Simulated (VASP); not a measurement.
Write the native input for VASP 6.6.1 that does the following.

```
Task                   : single point
Functional             : PBE
Potentials or basis    : VASP PAW PBE potentials, release 64 (W_sv, O)
Cutoff                 : 520 eV
k mesh                 : 18 × 18 × 18
Occupations            : gaussian, width 0.1 eV
Spin                   : no spin polarisation
Dipole correction      : no
Further INCAR settings : ALGO = Normal; EDIFF = 1e-07; NBANDS = 24
```

The structure of W2O lies in POSCAR:

```
W2O
1.0
    1.4911095368      0.8608924925      5.0160333410
   -1.4911095368      0.8608924925      5.0160333410
    0.0000000000     -1.7217849849      5.0160333410
W O
2 1
Direct
    0.7681774542      0.7681774542      0.7681774542
    0.2318225458      0.2318225458      0.2318225458
    0.0000000000      0.0000000000      0.0000000000
```

One way to write it, as run:

INCAR

```
SYSTEM = W2O
ALGO = Normal
EDIFF = 1E-7
ENCUT = 520
GGA = PE
ISIF = 2
ISMEAR = 0
LASPH = .True.
LCHARG = .False.
LREAL = .False.
LWAVE = .False.
NBANDS = 24
NELM = 100
PREC = Accurate
SIGMA = 0.1
```

KPOINTS

```
k-points
0
Gamma
  18 18 18
  0 0 0
```

Potentials or basis: VASP PAW PBE potentials, release 64 (W_sv, O).

Command:

```bash
$ cat potpaw_PBE.64/W_sv/POTCAR potpaw_PBE.64/O/POTCAR > POTCAR
$ mpirun -np 1 vasp_std > vasp.out
```

Results of the run:

```yaml
Pressure: 0.9 GPa
Largest_force: 0.035 eV/Å
Band_gap_on_the_k_mesh: zero (bands 17 and 18 overlap by 1.85 eV)
```

Caveat: spin-orbit coupling is left out, which moves the levels of the heavy elements.

Run time: 11 min on 1 thread of Intel(R) Xeon(R) 6975P-C (Granite Rapids), on a shared host, peak memory 0.6 GiB.
